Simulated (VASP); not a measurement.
# CO2 (I-42d) in VASP: notebook

The runs below take CO2 through single point, relaxation of the atoms, with PBEsol.

Everything below comes from runs of VASP 6.6.1. Logs are shortened: lines on timing, memory, paths and dates and some standing lists are left out, and cuts for length are marked.

### 1 The cell of the first run

Symmetry: I-42d, No. 122, tetragonal system. Conventional cell: a = 3.949 Å, b = 3.949 Å, c = 6.028 Å, α = 90.00°, β = 90.00°, γ = 90.00°. Within 1.9 Å of C (site symmetry -4) lie 4 O at 1.40 Å. O (site symmetry 2) has 2 C at 1.40 Å within 1.9 Å.

### 2 Single point, PBEsol

File INCAR:

```
PREC = Accurate
ENCUT = 600
EDIFF = 1E-6
ISMEAR = 0
SIGMA = 0.01
LREAL = False
LASPH = True
NELM = 120
ALGO = Normal
ISIF = 2
LWAVE = False
LCHARG = False
GGA = PS
NBANDS = 25
GGA_COMPAT = False
```

File KPOINTS:

```
regular mesh
0
Gamma
  5 5 5
```

File POSCAR:

```
CO2
1.0
   -1.9747270000      1.9747270000      3.0140580000
    1.9747270000     -1.9747270000      3.0140580000
    1.9747270000      1.9747270000     -3.0140580000
C O
2 4
Direct
    0.7500000000      0.2500000000      0.5000000000
    0.0000000000      0.0000000000      0.0000000000
    0.7121679308      0.1250000000      0.0871679308
    0.0378320692      0.6250000000      0.9128320692
    0.3750000000      0.2878320692      0.4128320692
    0.8750000000      0.9621679308      0.5871679308
```

Potentials or basis: VASP PAW PBE potentials, release 64 (C, O).

Command:

```bash
$ cat potpaw_PBE.64/C/POTCAR potpaw_PBE.64/O/POTCAR > POTCAR
$ mpirun -np 1 vasp_std > vasp.out
```

OUTCAR:

```text
PREC = Accurate
   ENCUT = 600
   EDIFF = 1E-6
   ISMEAR = 0
   LREAL = False
   LASPH = True
   NELM = 120
   ISIF = 2
   GGA = PS

 ion  position               nearest neighbor table
   1  0.750  0.250  0.500-   4 1.40   3 1.40   6 1.40   5 1.40
   2  0.000  0.000  0.000-   5 1.40   3 1.40   6 1.40   4 1.40
   3  0.712  0.125  0.087-   1 1.40   2 1.40
   4  0.038  0.625  0.913-   1 1.40   2 1.40
   5  0.375  0.288  0.413-   2 1.40   1 1.40
   6  0.875  0.962  0.587-   1 1.40   2 1.40

  LATTYP: Found a body centered tetragonal cell.
 ALAT       =     3.9494540000
 C/A-ratio  =     1.5263162959

  Lattice vectors:

 A1 = (  -1.9747270000,   1.9747270000,   3.0140580000)
 A2 = (   1.9747270000,  -1.9747270000,   3.0140580000)
 A3 = (   1.9747270000,   1.9747270000,  -3.0140580000)

Analysis of symmetry for initial positions (statically):
=====================================================================
 Subroutine PRICEL returns:
 Original cell was already a primitive cell.

 Routine SETGRP: Setting up the symmetry group for a
 body centered tetragonal supercell.

 Subroutine GETGRP returns: Found  8 space group operations
 (whereof  4 operations were pure point group operations)
 out of a pool of 16 trial point group operations.

The static configuration has the point symmetry S_4 .
 The point group associated with its full space group is D_2d.

Analysis of symmetry for dynamics (positions and initial velocities):
=====================================================================
 Subroutine PRICEL returns:
 Original cell was already a primitive cell.

 Routine SETGRP: Setting up the symmetry group for a
 body centered tetragonal supercell.

 Subroutine GETGRP returns: Found  8 space group operations
 (whereof  4 operations were pure point group operations)
 out of a pool of 16 trial point group operations.

The dynamic configuration has the point symmetry S_4 .
 The point group associated with its full space group is D_2d.

 Subroutine INISYM returns: Found  8 space group operations
 (whereof  4 operations are pure point group operations),
 and found     1 'primitive' translations

----------------------------------------------------------------------------------------

                                     Primitive cell

  volume of cell :      47.0138

  direct lattice vectors                    reciprocal lattice vectors
    -1.974727000  1.974727000  3.014058000     0.000000000  0.253199556  0.165889309
     1.974727000 -1.974727000  3.014058000     0.253199556  0.000000000  0.165889309
     1.974727000  1.974727000 -3.014058000     0.253199556  0.253199556  0.000000000

  length of vectors
     4.108970562  4.108970562  4.108970562     0.302703284  0.302703284  0.358078246

  position of ions in fractional coordinates (direct lattice)
     0.750000000  0.250000000  0.500000000
     0.000000000  0.000000000  0.000000000
     0.712167931  0.125000000  0.087167931
     0.037832069  0.625000000  0.912832069
     0.375000000  0.287832069  0.412832069
     0.875000000  0.962167931  0.587167931

  ion indices of the primitive-cell ions
   primitive index   ion index
                 1           1
                 2           2
                 3           3
                 4           4
                 5           5
                 6           6

----------------------------------------------------------------------------------------

 KPOINTS: regular mesh

Automatic generation of k-mesh.
 Grid dimensions read from file:
 generate k-points for:    5    5    5

 Generating k-lattice:

  Cartesian coordinates                     Fractional coordinates (reciprocal lattice)
     0.000000000  0.050639911  0.033177862     0.200000000 -0.000000000  0.000000000
     0.050639911  0.000000000  0.033177862    -0.000000000  0.200000000  0.000000000
     0.050639911  0.050639911  0.000000000     0.000000000  0.000000000  0.200000000

  Length of vectors
     0.060540657  0.060540657  0.071615649

  Shift w.r.t. Gamma in fractional coordinates (k-lattice)
     0.000000000  0.000000000  0.000000000

 Subroutine IBZKPT returns following result:
 ===========================================

 Found     18 irreducible k-points:

 Following reciprocal coordinates:
            Coordinates               Weight
  0.000000  0.000000  0.000000      1.000000
  0.200000  0.000000  0.000000      8.000000
  0.400000  0.000000  0.000000      8.000000
  0.200000  0.200000  0.000000      8.000000
  0.400000  0.200000  0.000000     16.000000
 -0.400000  0.200000 -0.000000     16.000000
[... 10 lines left out ...]
 -0.400000  0.400000  0.400000      4.000000
 -0.400000 -0.400000  0.400000      2.000000
   k-points           NKPTS =     18   k-points in BZ     NKDIM =     18   number of bands    NBANDS=     25
   number of dos      NEDOS =    301   number of ions     NIONS =      6
   total plane-waves  NPLWV =  46656
   dimension x,y,z NGX =    36 NGY =   36 NGZ =   36
   dimension x,y,z NGXF=    72 NGYF=   72 NGZF=   72
   ions per type =               2   4
   NGX,Y,Z   is equivalent  to a cutoff of  14.57, 14.57, 14.57 a.u.
   NGXF,Y,Z  is equivalent  to a cutoff of  29.13, 29.13, 29.13 a.u.
 SYSTEM =  unknown system
   PREC   = accura    normal or accurate (medium, high low for compatibility)
   ISTART =      0    job   : 0-new  1-cont  2-samecut
   ICHARG =      2    charge: 1-file 2-atom 10-const
   ISPIN  =      1    spin polarized calculation?
   LNONCOLLINEAR =      F non collinear calculations
   LSORBIT =      F    spin-orbit coupling
   LASPH  =      T    aspherical Exc in radial PAW
   ENCUT  =  600.0 eV  44.10 Ry    6.64 a.u.   8.21  8.21  8.21*2*pi/ulx,y,z
   NELM   =    120;   NELMIN=  2; NELMDL= -5     # of ELM steps
   EDIFF  = 0.1E-05   stopping-criterion for ELM
   LREAL  =      F    real-space projection
   EDIFFG = 0.1E-04   stopping-criterion for IOM
   NSW    =      0    number of steps for IOM
   IBRION =     -1    ionic relax: 0-MD 1-quasi-New 2-CG
   NFREE  =      0    steps in history (QN), initial steepest desc. (CG)
   ISIF   =      2    stress and relaxation
   ISYM   =      2    0-nonsym 1-usesym 2-fastsym
   POTIM  = 0.5000    time-step for ionic-motion
   TEBEG  =    0.0;   TEEND  =   0.0 temperature during run
   PSTRESS=    0.0 pullay stress
   NELECT =      32.0000    total number of electrons
   NUPDOWN=      -1.0000    fix difference up-down
   EMIN   =  10.00;   EMAX   =-10.00  energy-range for DOS
   EFERMI =   0.00;   METHOD = LEGACY
   ISMEAR =     0;   SIGMA  =   0.01  broadening in eV -4-tet -1-fermi 0-gaus
   EFERMI_NEDOS =   21; number of points for ismear=-14 and -15
   IALGO  =     38    algorithm
   IMIX   =      4    mixing-type and parameters
     AMIX     =   0.40;   BMIX     =  1.00
     AMIX_MAG =   1.60;   BMIX_MAG =  1.00
  volume/ion in A,a.u.               =       7.84        52.88
  Fermi-wavevector in a.u.,A,eV,Ry     =   1.440068  2.721333 28.215694  2.073795
  Thomas-Fermi vector in A             =   2.558853
   LORBIT       =      0    0 simple, 1 ext, 2 COOP (PROOUT), +10 PAW based schemes
   GGA     = PS    functional components
   LHFCALC =     F    Hartree Fock is set to
   AEXX    =    0.0000 exact exchange contribution
   IVDW    =     0    specifies the selected vdW correction
   LEPSILON=     F    determine dielectric tensor
   LRPA    =     F    only Hartree local field effects (RPA)
 non-spin polarized calculation
 Gauss-broadening in eV      SIGMA  =   0.01
  energy-cutoff  :      600.00
  volume of cell :       47.01
 maximum number of plane-waves:      1579
 NGX is ok and might be reduce to    36

 number of electron      31.9999999 magnetization

 Free energy of the ion-electron system (eV)
  ---------------------------------------------------
  ext. energy  EPLUGINS =         0.00000000
  ---------------------------------------------------
  free energy    TOTEN  =       -46.11591098 eV

  energy without entropy =      -46.11591098  energy(sigma->0) =      -46.11591098

 E-fermi :   2.0857     XC(G=0): -11.3196

 val. band max:        2.0347711414   @ k =  -0.4000   0.4000   0.4000
 cond. band min:       9.6453155299   @ k =   0.0000   0.0000   0.0000
 fundamental gap:      7.6105443885
 Fermi energy:         2.0857493944

 k-point     1 :       0.0000    0.0000    0.0000
  band No.  band energies     occupation
      1     -21.9415      2.00000
      2     -16.8043      2.00000
      3     -16.8043      2.00000
      4     -16.2138      2.00000
      5     -12.6178      2.00000
      6      -7.6590      2.00000
[... 17 lines left out ...]
     24      17.0403      0.00000
     25      17.0403      0.00000

 k-point     2 :       0.2000    0.0000    0.0000
  band No.  band energies     occupation
      1     -21.6900      2.00000
      2     -17.4358      2.00000
      3     -16.8617      2.00000
      4     -16.4318      2.00000
      5     -11.8839      2.00000
      6      -7.6422      2.00000
[... 17 lines left out ...]
     24      16.8190      0.00000
     25      17.2802      0.00000

 k-point     3 :       0.4000    0.0000    0.0000
  band No.  band energies     occupation
      1     -21.1070      2.00000
      2     -18.6043      2.00000
      3     -16.9284      2.00000
      4     -16.5811      2.00000
      5     -10.9617      2.00000
      6      -7.5979      2.00000
[... 17 lines left out ...]
     24      16.3717      0.00000
     25      16.9433      0.00000

 k-point     4 :       0.2000    0.2000    0.0000
  band No.  band energies     occupation
      1     -21.3035      2.00000
      2     -18.1854      2.00000
      3     -16.9680      2.00000
      4     -16.6220      2.00000
      5     -11.0474      2.00000
      6      -7.8409      2.00000
[... 17 lines left out ...]
     24      16.7386      0.00000
     25      16.9469      0.00000

 k-point     5 :       0.4000    0.2000    0.0000
  band No.  band energies     occupation
      1     -20.7448      2.00000
      2     -19.0606      2.00000
      3     -17.0170      2.00000
      4     -16.7135      2.00000
      5     -10.3914      2.00000
      6      -8.0767      2.00000
[... 17 lines left out ...]
     24      16.3868      0.00000
     25      16.9049      0.00000

 k-point     6 :      -0.4000    0.2000   -0.0000
  band No.  band energies     occupation
      1     -21.0670      2.00000
      2     -18.6021      2.00000
      3     -16.9676      2.00000
      4     -16.6168      2.00000
      5     -10.8083      2.00000
      6      -8.2766      2.00000
[... 17 lines left out ...]
     24      16.5176      0.00000
     25      17.0567      0.00000
[... 225 lines left out ...]
 k-point    15 :      -0.2000   -0.4000    0.2000
  band No.  band energies     occupation
      1     -21.0817      2.00000
      2     -18.5145      2.00000
      3     -16.9783      2.00000
      4     -16.8733      2.00000
      5     -10.4164      2.00000
      6      -7.4691      2.00000
[... 17 lines left out ...]
     24      16.3653      0.00000
     25      16.5340      0.00000

 k-point    16 :      -0.2000   -0.2000    0.2000
  band No.  band energies     occupation
      1     -21.6062      2.00000
      2     -17.3565      2.00000
      3     -16.8982      2.00000
      4     -16.8982      2.00000
      5     -11.3801      2.00000
      6      -7.2703      2.00000
[... 17 lines left out ...]
     24      16.7506      0.00000
     25      16.7506      0.00000

 k-point    17 :      -0.4000    0.4000    0.4000
  band No.  band energies     occupation
      1     -20.1367      2.00000
      2     -19.7337      2.00000
      3     -17.1045      2.00000
      4     -16.9952      2.00000
      5      -9.0073      2.00000
      6      -8.2711      2.00000
[... 17 lines left out ...]
     24      16.2594      0.00000
     25      17.2447      0.00000

 k-point    18 :      -0.4000   -0.4000    0.4000
  band No.  band energies     occupation
      1     -20.6354      2.00000
      2     -19.1388      2.00000
      3     -17.0425      2.00000
      4     -17.0425      2.00000
      5      -9.4152      2.00000
      6      -7.8500      2.00000
[... 17 lines left out ...]
     24      16.3102      0.00000
     25      16.5993      0.00000

------------------------ aborting loop because EDIFF is reached ----------------------------------------

  FORCE on cell =-STRESS in cart. coord.  units (eV):
  Direction    XX          YY          ZZ          XY          YZ          ZX
  --------------------------------------------------------------------------------------
  -------------------------------------------------------------------------------------
  Total       -0.8039957     -0.8039957     -1.5878062      0.0000000      0.0000000      0.0000000
  in kB      -27.3992433    -27.3992433    -54.1105999      0.0000000      0.0000000      0.0000000
  external PRESSURE =     -36.3030289 kB  Pullay stress =       0.0000000 kB

 VOLUME and BASIS-vectors are now :
 -----------------------------------------------------------------------------
  energy-cutoff  :      600.00
  volume of cell :       47.01
      direct lattice vectors                 reciprocal lattice vectors
    -1.974727000  1.974727000  3.014058000     0.000000000  0.253199556  0.165889309
     1.974727000 -1.974727000  3.014058000     0.253199556  0.000000000  0.165889309
     1.974727000  1.974727000 -3.014058000     0.253199556  0.253199556  0.000000000

 POSITION                                       TOTAL-FORCE (eV/Angst)
 -----------------------------------------------------------------------------------
     -0.00000      1.97473      1.50703         0.000000      0.000000     -0.000000
      0.00000      0.00000      0.00000         0.000000      0.000000     -0.000000
     -0.98736      1.33163      2.26054         0.000000     -0.087401     -0.000000
      2.96209      0.64310     -0.75351         0.000000      0.087401      0.000000
      0.64310      0.98736      0.75351         0.087401      0.000000      0.000000
      1.33163      0.98736      3.76757        -0.087401      0.000000     -0.000000
 -----------------------------------------------------------------------------------
    total drift:                                0.000000      0.000000      0.000001

  FREE ENERGIE OF THE ION-ELECTRON SYSTEM (eV)
  ---------------------------------------------------
  free  energy   TOTEN  =       -46.1159109829 eV

  energy  without entropy=      -46.1159109829  energy(sigma->0) =      -46.11591098
```

It took 35 s on 1 thread of Intel Xeon 8481C, shared host; peak memory 0.19 GiB.

What came out:

```
Free energy            : -46.1159 eV
Pressure               : -3.6 GPa
Largest force          : 0.087 eV/Å
Band gap on the k mesh : 7.61 eV (least direct gap 8.09 eV)
```

Forces in eV/Å, atoms in the order of the input:
```
C    0.000  0.000  0.000
C    0.000  0.000  0.000
O    0.000 -0.087  0.000
O    0.000  0.087  0.000
O    0.087  0.000  0.000
O   -0.087  0.000  0.000
```

Caveat: the cell stands under tension; the PAW data sets were made with another functional, which shifts forces and pressure a little.

(Part 1 of 2 ends here.)
